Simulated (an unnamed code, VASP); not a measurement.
**One calculation of Pd, two programs**

```
CELL_PARAMETERS angstrom
-1.57228 1.57228 1.57228
1.57228 -1.57228 1.57228
1.57228 1.57228 -1.57228
ATOMIC_POSITIONS crystal
Pd 0.00000 0.00000 0.00000
```

Alike in both runs: task relaxation of cell and atoms; functional PBEsol-based screened hybrid with a share of 0.25 of exact exchange and HFSCREEN = 0.207; k mesh 6 × 6 × 6; occupations fermi-dirac, width 0.05 eV; no spin polarisation.

```csv
,VASP,unnamed code
version,VASP 6.6.1,unnamed code
potentials or method,"VASP PAW PBE potentials, release 64 (Pd)",unnamed-code PAW
plane-wave cutoff (eV),600,420
valence electrons in the cell,10,18
```

The unnamed code gave:

| Quantity | Value |
| --- | --- |
| gap on the k mesh at the Fermi level, each at its own relaxed structure (eV) | none |
| relaxed volume (Å³/atom) | 14.42 |
| relaxed length of the cell vector where the two differ most in proportion (Å) | 2.656 |

Question: Which values does VASP return?

Answer: gap on the k mesh at the Fermi level, each at its own relaxed structure (eV): none; relaxed volume (Å³/atom): 14.45; relaxed length of the cell vector where the two differ most in proportion (Å): 2.658.

VASP's potentials were made for PBE, not for PBEsol-based screened hybrid. A gap of «none» marks a metal or a gap that the smearing closes. VASP's potentials hold 10 valence electrons a cell and the unnamed code's 18, so a difference there can come from the potentials and not from the codes.

The k mesh is coarse, so the values compare programs but aren't converged. Noted on the unnamed code's run: the plane-wave basis is chosen anew once the cell has moved, so the energies of steps on either side of that aren't comparable.

Time and hardware:

|  | VASP | unnamed code |
| --- | --- | --- |
| wall time | not given | 27 s |
| run on | 1 core | 2 threads |
| processor | AMD EPYC 7R13 | AMD EPYC 7R13 (Zen 3) |
| GPUs | none | 1 NVIDIA H100 GPU |
| launch command | `mpirun -np 1 vasp_std > vasp.out` | not recorded |

Each run was timed once on a host shared with other jobs, which can slow it. The unnamed code's time covers its whole relaxation, of 7 steps. The unnamed code was a development build. These times show the scale of the cost.
